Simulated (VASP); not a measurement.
Pt: single point with PBE

The system is Pt.

```xyz
1
Lattice="2.6248 0.0000 0.0000 0.0000 2.6248 0.0000 0.0000 0.0000 2.6248" Properties=species:S:1:pos:R:3 pbc="T T T"
Pt    0.0000    0.0000    0.0000
```

This isn't the form of Pt at room conditions, which is fcc.

```yaml
Program: VASP 6.6.1
Task: single point
Functional: PBE
Potentials_or_basis: VASP PAW PBE potentials, release 64 (Pt)
Cutoff: 500 eV
k_mesh: 12 × 12 × 12
Occupations: fermi-dirac, width 0.08 eV
Spin: no spin polarisation
```

```
Pressure               : -0.4 GPa
Band gap on the k mesh : zero (bands 5 and 6 overlap by 2.99 eV)
```

Levels at points of the mesh, in eV from the Fermi level:
| k point | band 1 | band 2 | band 3 | band 4 | band 5 | band 6 | band 7 | band 8 | band 9 | band 10 |
| --- | --- | --- | --- | --- | --- | --- | --- | --- | --- | --- |
| (0.00, 0.00, 0.00) | -8.31 | -5.55 | -5.55 | 0.33 | 0.33 | 0.33 | 15.22 | 15.22 | 15.22 | 20.91 |
| (0.50, 0.00, 0.00) | -5.72 | -4.98 | -1.79 | -1.79 | -0.42 | 0.54 | 4.46 | 16.55 | 19.55 | 21.01 |
| (0.50, 0.50, 0.00) | -5.71 | -4.54 | -1.40 | -1.40 | 1.94 | 4.53 | 4.53 | 9.49 | 13.41 | 21.41 |
| (0.50, 0.50, 0.50) | -4.72 | -4.72 | -4.72 | 2.08 | 2.08 | 10.03 | 10.03 | 10.03 | 10.05 | 16.50 |

It took 9.8 s on 1 thread of Intel(R) Xeon(R) Processor (Emerald Rapids) (shared host), peak memory 0.14 GiB.

Caveat: spin-orbit coupling is left out, which moves the levels of the heavy elements.
